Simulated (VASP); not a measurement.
# RuBrF in VASP: single point with r2SCAN0

Aim: the single point of RuBrF with r2SCAN0.

Program: VASP 6.6.1. These are calculated values, not measurements. Logs are shortened: lines on timing, memory, paths and dates and some standing lists are left out, and cuts for length are marked.

## 1. The cell of the first run

The cell holds a slab with vacuum, 3 atoms: a = 3.546 Å, b = 3.546 Å, c = 29.309 Å, α = 90.00°, β = 90.00°, γ = 120.00°.

## 2. Single point, r2SCAN0

POSCAR reads:

```
RuBrF
1.0
    3.5455365902      0.0000000000      0.0000000000
   -1.7727682951      3.0705247572      0.0000000000
    0.0000000000      0.0000000000     29.3088474904
Ru F Br
1 1 1
Direct
    0.0000000000      0.0000000000      0.3100824684
    0.3333333333      0.6666666667      0.3436555290
    0.6666666667      0.3333333333      0.2674855345
```

INCAR.step1 reads:

```
SYSTEM = RuBrF
  PREC = Accurate
  ENCUT = 520
  EDIFF = 1E-5
  ISMEAR = 0
  SIGMA = 0.01
  LREAL = .False.
  LASPH = .True.
  NELM = 100
  ALGO = Normal
  ISIF = 2
  LWAVE = .True.
  LDIPOL = .True.
  IDIPOL = 3
  DIPOL = 0.5 0.5 0.307
  NBANDS = 21
  GGA = PE
```

INCAR.step2 reads:

```
SYSTEM = RuBrF
  PREC = Accurate
  ENCUT = 520
  EDIFF = 1E-7
  ISMEAR = 0
  SIGMA = 0.01
  LREAL = .False.
  LASPH = .True.
  NELM = 100
  ALGO = Normal
  ISIF = 2
  LWAVE = .False.
  LCHARG = .True.
  LDIPOL = .True.
  IDIPOL = 3
  DIPOL = 0.5 0.5 0.307
  METAGGA = R2SCAN
  LHFCALC = .True.
  AEXX = 0.25
  LMIXTAU = .True.
  PRECFOCK = Normal
  LELF = .True.
  LVHAR = .True.
  LVACPOTAV = .True.
  NBANDS = 21
  ISTART = 1
```

KPOINTS reads:

```
regular mesh
0
Gamma
  6 6 1
  0 0 0
```

Potentials or basis: VASP PAW PBE potentials, release 64 (Ru_pv, F, Br).

Command:

```console
> cat potpaw_PBE.64/Ru_pv/POTCAR potpaw_PBE.64/F/POTCAR potpaw_PBE.64/Br/POTCAR > POTCAR
> cp INCAR.step1 INCAR
> mpirun -np 1 vasp_std > vasp.out
> cp INCAR.step2 INCAR
> mpirun -np 1 vasp_std > vasp.out
```

OUTCAR:

```text
SYSTEM = RuBrF
   PREC = Accurate
   ENCUT = 520
   EDIFF = 1E-7
   ISMEAR = 0
   LREAL = .False.
   LASPH = .True.
   NELM = 100
   ISIF = 2
   METAGGA = R2SCAN
   LHFCALC = .True.
   AEXX = 0.25
   PRECFOCK = Normal
   ISTART = 1

 ion  position               nearest neighbor table
   1  0.000  0.000  0.310-   2 2.27   2 2.27   2 2.27   3 2.40   3 2.40   3 2.40
   2  0.333  0.667  0.344-   1 2.27   1 2.27   1 2.27
   3  0.667  0.333  0.267-   1 2.40   1 2.40   1 2.40

  LATTYP: Found a hexagonal cell.
 ALAT       =     3.5455365902
 C/A-ratio  =     8.2664067186

  Lattice vectors:

 A1 = (   3.5455365902,   0.0000000000,   0.0000000000)
 A2 = (  -1.7727682951,   3.0705247572,   0.0000000000)
 A3 = (   0.0000000000,   0.0000000000,  29.3088474904)

Analysis of symmetry for initial positions (statically):
=====================================================================
 Subroutine PRICEL returns:
 Original cell was already a primitive cell.

 Routine SETGRP: Setting up the symmetry group for a
 hexagonal supercell.

 Subroutine GETGRP returns: Found  6 space group operations
 (whereof  6 operations were pure point group operations)
 out of a pool of 24 trial point group operations.

The static configuration has the point symmetry C_3v.

Analysis of symmetry for dynamics (positions and initial velocities):
=====================================================================
 Subroutine PRICEL returns:
 Original cell was already a primitive cell.

 Routine SETGRP: Setting up the symmetry group for a
 hexagonal supercell.

 Subroutine GETGRP returns: Found  6 space group operations
 (whereof  6 operations were pure point group operations)
 out of a pool of 24 trial point group operations.

The dynamic configuration has the point symmetry C_3v.

 Subroutine INISYM returns: Found  6 space group operations
 (whereof  6 operations are pure point group operations),
 and found     1 'primitive' translations

----------------------------------------------------------------------------------------

                                     Primitive cell

  volume of cell :     319.0754

  direct lattice vectors                    reciprocal lattice vectors
     3.545536590  0.000000000  0.000000000     0.282044755  0.162838615  0.000000000
    -1.772768295  3.070524757  0.000000000     0.000000000  0.325677231  0.000000000
     0.000000000  0.000000000 29.308847490     0.000000000  0.000000000  0.034119390

  length of vectors
     3.545536590  3.545536590 29.308847490     0.325677231  0.325677231  0.034119390

  position of ions in fractional coordinates (direct lattice)
     0.000000000  0.000000000  0.310082468
     0.333333333  0.666666667  0.343655529
     0.666666667  0.333333333  0.267485534

  ion indices of the primitive-cell ions
   primitive index   ion index
                 1           1
                 2           2
                 3           3

----------------------------------------------------------------------------------------

 KPOINTS: regular mesh

Automatic generation of k-mesh.
 Grid dimensions read from file:
 generate k-points for:    6    6    1

 Generating k-lattice:

  Cartesian coordinates                     Fractional coordinates (reciprocal lattice)
     0.047007459  0.027139769  0.000000000     0.166666667  0.000000000  0.000000000
     0.000000000  0.054279538  0.000000000     0.000000000  0.166666667  0.000000000
     0.000000000  0.000000000  0.034119390     0.000000000  0.000000000  1.000000000

  Length of vectors
     0.054279538  0.054279538  0.034119390

  Shift w.r.t. Gamma in fractional coordinates (k-lattice)
     0.000000000  0.000000000  0.000000000

 Subroutine IBZKPT returns following result:
 ===========================================

 Found      7 irreducible k-points:

 Following reciprocal coordinates:
            Coordinates               Weight
  0.000000  0.000000  0.000000      1.000000
  0.166667 -0.000000  0.000000      6.000000
  0.333333  0.000000  0.000000      6.000000
  0.500000 -0.000000  0.000000      3.000000
  0.166667  0.166667  0.000000      6.000000
  0.333333  0.166667  0.000000     12.000000
  0.333333  0.333333  0.000000      2.000000
   k-points           NKPTS =      7   k-points in BZ     NKDIM =     36   number of bands    NBANDS=     21
   number of dos      NEDOS =    301   number of ions     NIONS =      3
   total plane-waves  NPLWV = 175616
   dimension x,y,z NGX =    28 NGY =   28 NGZ =  224
   dimension x,y,z NGXF=    56 NGYF=   56 NGZF=  448
   ions per type =               1   1   1
   NGX,Y,Z   is equivalent  to a cutoff of  13.13, 13.13, 12.71 a.u.
   NGXF,Y,Z  is equivalent  to a cutoff of  26.26, 26.26, 25.41 a.u.
 SYSTEM =  RuBrF
   PREC   = accura    normal or accurate (medium, high low for compatibility)
   ISTART =      1    job   : 0-new  1-cont  2-samecut
   ICHARG =      0    charge: 1-file 2-atom 10-const
   ISPIN  =      1    spin polarized calculation?
   LNONCOLLINEAR =      F non collinear calculations
   LSORBIT =      F    spin-orbit coupling
   LASPH  =      T    aspherical Exc in radial PAW
   ENCUT  =  520.0 eV  38.22 Ry    6.18 a.u.   6.59  6.59 54.50*2*pi/ulx,y,z
   NELM   =    100;   NELMIN=  2; NELMDL=  0     # of ELM steps
   EDIFF  = 0.1E-06   stopping-criterion for ELM
   LREAL  =      F    real-space projection
   EDIFFG = 0.1E-05   stopping-criterion for IOM
   NSW    =      0    number of steps for IOM
   IBRION =     -1    ionic relax: 0-MD 1-quasi-New 2-CG
   NFREE  =      0    steps in history (QN), initial steepest desc. (CG)
   ISIF   =      2    stress and relaxation
   ISYM   =      3    0-nonsym 1-usesym 2-fastsym
   POTIM  = 0.5000    time-step for ionic-motion
   TEBEG  =    0.0;   TEEND  =   0.0 temperature during run
   PSTRESS=    0.0 pullay stress
   NELECT =      28.0000    total number of electrons
   NUPDOWN=      -1.0000    fix difference up-down
   EMIN   =  10.00;   EMAX   =-10.00  energy-range for DOS
   EFERMI =   0.00;   METHOD = LEGACY
   ISMEAR =     0;   SIGMA  =   0.01  broadening in eV -4-tet -1-fermi 0-gaus
   EFERMI_NEDOS =   21; number of points for ismear=-14 and -15
   IALGO  =     38    algorithm
   IMIX   =      1    mixing-type and parameters
     AMIX     =   0.40;   BMIX     =  1.00
     AMIX_MAG =   1.60;   BMIX_MAG =  1.00
  volume/ion in A,a.u.               =     106.36       717.74
  Fermi-wavevector in a.u.,A,eV,Ry     =   0.727495  1.374765  7.200860  0.529248
  Thomas-Fermi vector in A             =   1.818732
   LORBIT       =      0    0 simple, 1 ext, 2 COOP (PROOUT), +10 PAW based schemes
   METAGGA = R2SCAN    functional components
   LHFCALC =     T    Hartree Fock is set to
   PRECFOCK=normal    Normal, Fast or Accurate (Low or Medium for compatibility)
   ENCUT4O =  -1.0   cutoff for four orbital integrals eV
   NKREDX  =     1    reduce k-point grid by
   NKREDY  =     1    reduce k-point grid by
   NKREDZ  =     1    reduce k-point grid by
   AEXX    =    0.2500 exact exchange contribution
   HFSCREEN=    0.0000 screening length (either q_TF or 0.3 A-1)
   HFSCREENC=   0.0000 screening length for correlation (either q_TF or 0.3 A-1)
   ENCUTFOCK=  -1.0 apply spherical cutoff to Coloumb kernel
   IVDW    =     0    specifies the selected vdW correction
   LEPSILON=     F    determine dielectric tensor
   LRPA    =     F    only Hartree local field effects (RPA)
 non-spin polarized calculation
 Gauss-broadening in eV      SIGMA  =   0.01
  energy-cutoff  :      520.00
  volume of cell :      319.08
 maximum number of plane-waves:      8725
 NGX is ok and might be reduce to    28
  NGX = 20; NGY = 20; NGZ =168

 number of electron      27.9999995 magnetization

 dipolmoment           0.000000      0.000000      0.120034 electrons x Angstroem

 Free energy of the ion-electron system (eV)
  ---------------------------------------------------
  ext. energy  EPLUGINS =         0.00000000
  ---------------------------------------------------
  free energy    TOTEN  =       -43.08310376 eV

  energy without entropy =      -43.08310376  energy(sigma->0) =      -43.08310376

 E-fermi :  -5.2777     XC(G=0):  -1.5590

 val. band max:       -5.3902275971   @ k =   0.0000   0.0000   0.0000
 cond. band min:      -1.4335656334   @ k =   0.3333   0.3333   0.0000
 fundamental gap:      3.9566619637
 Fermi energy:        -5.2776967995

 k-point     1 :       0.0000    0.0000    0.0000
  band No.  band energies     occupation
      1     -50.4078      2.00000
      2     -50.4078      2.00000
      3     -50.2770      2.00000
      4     -31.2624      2.00000
      5     -23.5851      2.00000
      6     -11.9195      2.00000
[... 13 lines left out ...]
     20       2.0850      0.00000
     21       2.6302      0.00000

 k-point     2 :       0.1667   -0.0000    0.0000
  band No.  band energies     occupation
      1     -50.4241      2.00000
      2     -50.4110      2.00000
      3     -50.2733      2.00000
      4     -31.2398      2.00000
      5     -23.4546      2.00000
      6     -11.8388      2.00000
[... 13 lines left out ...]
     20       2.5865      0.00000
     21       3.1264      0.00000

 k-point     3 :       0.3333    0.0000    0.0000
  band No.  band energies     occupation
      1     -50.4567      2.00000
      2     -50.4176      2.00000
      3     -50.2657      2.00000
      4     -31.1983      2.00000
      5     -23.1620      2.00000
      6     -12.0924      2.00000
[... 13 lines left out ...]
     20       3.6651      0.00000
     21       4.2061      0.00000

 k-point     4 :       0.5000   -0.0000    0.0000
  band No.  band energies     occupation
      1     -50.4729      2.00000
      2     -50.4209      2.00000
      3     -50.2620      2.00000
      4     -31.1794      2.00000
      5     -22.9967      2.00000
      6     -12.6057      2.00000
[... 13 lines left out ...]
     20       4.8151      0.00000
     21       5.2142      0.00000

 k-point     5 :       0.1667    0.1667    0.0000
  band No.  band energies     occupation
      1     -50.4453      2.00000
      2     -50.4192      2.00000
      3     -50.2676      2.00000
      4     -31.2083      2.00000
      5     -23.2401      2.00000
      6     -11.7224      2.00000
[... 13 lines left out ...]
     20       3.3938      0.00000
     21       4.0301      0.00000

 k-point     6 :       0.3333    0.1667    0.0000
  band No.  band energies     occupation
      1     -50.4641      2.00000
      2     -50.4296      2.00000
      3     -50.2620      2.00000
      4     -31.1795      2.00000
      5     -22.9989      2.00000
      6     -12.2366      2.00000
[... 13 lines left out ...]
     20       4.7687      0.00000
     21       5.3055      0.00000

 k-point     7 :       0.3333    0.3333    0.0000
  band No.  band energies     occupation
      1     -50.4532      2.00000
      2     -50.4502      2.00000
      3     -50.2602      2.00000
      4     -31.1705      2.00000
      5     -22.9136      2.00000
      6     -11.9069      2.00000
[... 13 lines left out ...]
     20       6.0234      0.00000
     21       6.1686      0.00000

------------------------ aborting loop because EDIFF is reached ----------------------------------------

  FORCE on cell =-STRESS in cart. coord.  units (eV):
  Direction    XX          YY          ZZ          XY          YZ          ZX
  --------------------------------------------------------------------------------------
  -------------------------------------------------------------------------------------
  Total       -0.2378589     -0.2378589      0.3225470      0.0000000     -0.0000000     -0.0000000
  in kB       -1.1943640     -1.1943640      1.6196092      0.0000000     -0.0000000     -0.0000000
  external PRESSURE =      -0.2563729 kB  Pullay stress =       0.0000000 kB

 VOLUME and BASIS-vectors are now :
 -----------------------------------------------------------------------------
  energy-cutoff  :      520.00
  volume of cell :      319.08
      direct lattice vectors                 reciprocal lattice vectors
     3.545536590  0.000000000  0.000000000     0.282044755  0.162838615  0.000000000
    -1.772768295  3.070524757  0.000000000     0.000000000  0.325677231  0.000000000
     0.000000000  0.000000000 29.308847490     0.000000000  0.000000000  0.034119390

 POSITION                                       TOTAL-FORCE (eV/Angst)
 -----------------------------------------------------------------------------------
      0.00000      0.00000      9.08816        -0.000000      0.000000      0.819623
     -0.00000      2.04702     10.07215         0.000000      0.000000     -0.282702
      1.77277      1.02351      7.83969        -0.000000      0.000000     -0.536921
 -----------------------------------------------------------------------------------
    total drift:                               -0.000000      0.000000      0.000561

  FREE ENERGIE OF THE ION-ELECTRON SYSTEM (eV)
  ---------------------------------------------------
  free  energy   TOTEN  =       -43.0831037588 eV

  energy  without entropy=      -43.0831037588  energy(sigma->0) =      -43.08310376

 vacuum level on the upper side and lower side of the slab         2.622         0.640
```

Run time: 1.5 h. Hardware: 1 thread of AMD EPYC 7R43 (Zen 3), shared host; peak memory 0.53 GiB.

Results:

| Item | Value |
| --- | --- |
| Free energy | -43.0831 eV |
| Largest force | 0.820 eV/Å |
| Band gap on the k mesh | 3.96 eV (least direct gap 4.11 eV) |

Forces in eV/Å, atoms in the order of the input:
```
Ru   0.000  0.000  0.820
F    0.000  0.000 -0.283
Br   0.000  0.000 -0.537
```

Caveat: the PAW data sets were made with another functional, which shifts forces and pressure a little.
